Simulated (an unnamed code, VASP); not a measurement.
Two plane-wave programs on TiO2

```xyz
6
Lattice="4.5913 0.0000 0.0000 0.0000 4.5913 0.0000 0.0000 0.0000 2.9390" Properties=species:S:1:pos:R:3 pbc="T T T"
Ti    0.0000    0.0000    0.0000
Ti    2.2957    2.2957    1.4695
O     1.3978    1.3978    0.0000
O     0.8979    3.6934    1.4695
O     3.1935    3.1935    0.0000
O     3.6934    0.8979    1.4695
```

Alike in both runs: functional PBEsol; k mesh 6 × 6 × 10; occupations gaussian, width 0.02 eV; no spin polarisation.

The unnamed code relaxed the structure, and its values are those at the end. VASP's run is a single point on that final structure, the one shown.

|  | VASP | unnamed code |
| --- | --- | --- |
| version | VASP 6.6.1 | unnamed code |
| potentials or method | VASP PAW PBE potentials, release 64 (Ti_sv, O) | scalar-relativistic, plane waves, PAW |
| plane-wave cutoff (eV) | 520 | 420 |
| valence electrons in the cell | 48 | 48 |

|  | VASP | unnamed code | unnamed code less VASP |
| --- | --- | --- | --- |
| gap on the k mesh at the Fermi level (eV) | 1.84 | 1.87 | +0.027 |
| least direct gap on the mesh (eV) | 1.84 | 1.87 | +0.027 |
| pressure (GPa) | 0.6 | 0.0 | -0.64 |
| rms of the force components (eV/Å) | 0.012 | 0.000 | -0.0117 |

VASP's potentials were made for PBE, not for PBEsol. With one functional, cell and mesh, what is left measures potentials, basis and numerics.

Run times:

|  | unnamed code | VASP |
| --- | --- | --- |
| wall time | 36 s | not given |
| run on | 2 threads | 1 core |
| processor | Intel Xeon Platinum 8375C (Ice Lake) | Intel Xeon Platinum 8488C (Sapphire Rapids) |
| launch command | `dft run input.yaml --threads 2 --pin off --max-ram 5120MiB --backend cpu --events-out ev --progress --plain --runs-dir out` | `mpirun -np 1 vasp_std > vasp.out` |

Each run was timed once on a host shared with other jobs, which can slow it. The unnamed code's time covers its whole relaxation, of 8 steps. The unnamed code was a development build. These times show the scale of the cost.
